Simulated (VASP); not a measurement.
Input of a VASP 6.6.1 run:

File INCAR:

```
SYSTEM = In
PREC = Accurate
ENCUT = 500
EDIFF = 1E-6
ISMEAR = -1
SIGMA = 0.1
LREAL = .FALSE.
LASPH = .TRUE.
NELM = 120
ALGO = Normal
ISIF = 2
LWAVE = .FALSE.
LCHARG = .FALSE.
GGA = PS
IVDW = 12
NBANDS = 26
GGA_COMPAT = .FALSE.
```

Contents of KPOINTS:

```
regular mesh
0
G
  5 5 5
  0 0 0
```

Contents of POSCAR:

```
In
1.0
    4.6479810000      0.0000000000      0.0000000000
    0.0000000000      4.6479810000      0.0000000000
    0.0000000000      0.0000000000      4.6479810000
In
3
Direct
    0.5000000000      0.0000000000      0.5000000000
    0.0000000000      0.5000000000      0.5000000000
    0.5000000000      0.5000000000      0.0000000000
```

Potentials or basis: VASP PAW PBE potentials, release 64 (In_d).

The run is started by

```sh
$ cat potpaw_PBE.64/In_d/POTCAR > POTCAR
$ mpirun -np 1 vasp_std > vasp.out
```

(1) What does it give for the pressure?

(2) Estimate the band gap on the k mesh.

(3) Estimate the dispersion energy per atom.

Answers

(1) -5.2 GPa.

(2) zero (an odd number of electrons rules out a gap without spin polarisation).

(3) -0.279 eV.

Caveat: the cell stands under tension; the PAW data sets were made with another functional, which shifts forces and pressure a little; spin-orbit coupling is left out, which moves the levels of the heavy elements.

Timing: the PBEsol+D3(BJ) single point behind this (3 atoms in its input) needed 23 s on one MPI rank of Intel Xeon 8259CL. The host was shared with other jobs, which can slow a run.
